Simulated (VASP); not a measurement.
Set up this calculation in VASP 6.6.1, as the native input.

```
Task                   : single point
Functional             : PBE
Potentials or basis    : VASP PAW PBE potentials, release 64 (Zn, Cd_sv_GW, O)
Cutoff                 : 700 eV
k mesh                 : 6 × 6 × 2
Occupations            : gaussian, width 0.2 eV
Spin                   : no spin polarisation
Dipole correction      : no
Further INCAR settings : ALGO = Normal; EDIFF = 1e-06; NBANDS = 86
```

The structure of ZnCd5O6 lies in POSCAR:

```
ZnCd5O6
1.0
    3.3034813588     -0.0012471994      0.0252024283
   -0.0002941247      4.7893953173     -0.0003749474
    0.0760601771      0.0000060191      9.9493271711
Zn Cd O
1 5 6
Direct
   -0.0034716788      0.0301427169      0.4994031793
    0.0140353758      0.0016326752      0.8277112706
    0.5004545397      0.5010001099     -0.0000718504
   -0.0125713968      0.0017270136      0.1720231047
    0.4933493211      0.5063456879      0.3385211090
    0.5060935185      0.5060865535      0.6613991156
    0.0147041066      0.4997980237      0.8315400201
    0.5003210100      0.0004269055      0.0001767684
   -0.0140544805      0.4999314021      0.1686119495
    0.4440928028     -0.0057953232      0.3508224559
   -0.0004095121      0.4647319575      0.4999146162
    0.5574563938     -0.0060277228      0.6499482611
```

The input as run:

INCAR

```
PREC = Accurate ; ENCUT = 700
EDIFF = 1E-6 ; ISMEAR = 0
SIGMA = 0.2 ; LREAL = F
LASPH = T ; NELM = 120
ALGO = Normal ; ISIF = 2
LWAVE = F ; LCHARG = F
GGA = PE ; NBANDS = 86
GGA_COMPAT = F
```

KPOINTS

```
Automatic mesh
0
Gamma
  6 6 2
```

Potentials or basis: VASP PAW PBE potentials, release 64 (Zn, Cd_sv_GW, O).

Command:

```sh
$ cat potpaw_PBE.64/Zn/POTCAR potpaw_PBE.64/Cd_sv_GW/POTCAR potpaw_PBE.64/O/POTCAR > POTCAR
$ mpirun -np 1 vasp_std > vasp.out
```

Results of the run:

| Item | Value |
| --- | --- |
| Pressure | -0.1 GPa |
| Largest force | 0.045 eV/Å |
| Band gap on the k mesh | zero (bands 74 and 75 overlap by 0.31 eV) |

Caveat: semilocal functionals underestimate gaps, and a narrow one can read as zero.

Run time: 22 min on 1 thread of Intel(R) Xeon(R) Platinum 8488C (Sapphire Rapids), on a shared host, peak memory 0.79 GiB.
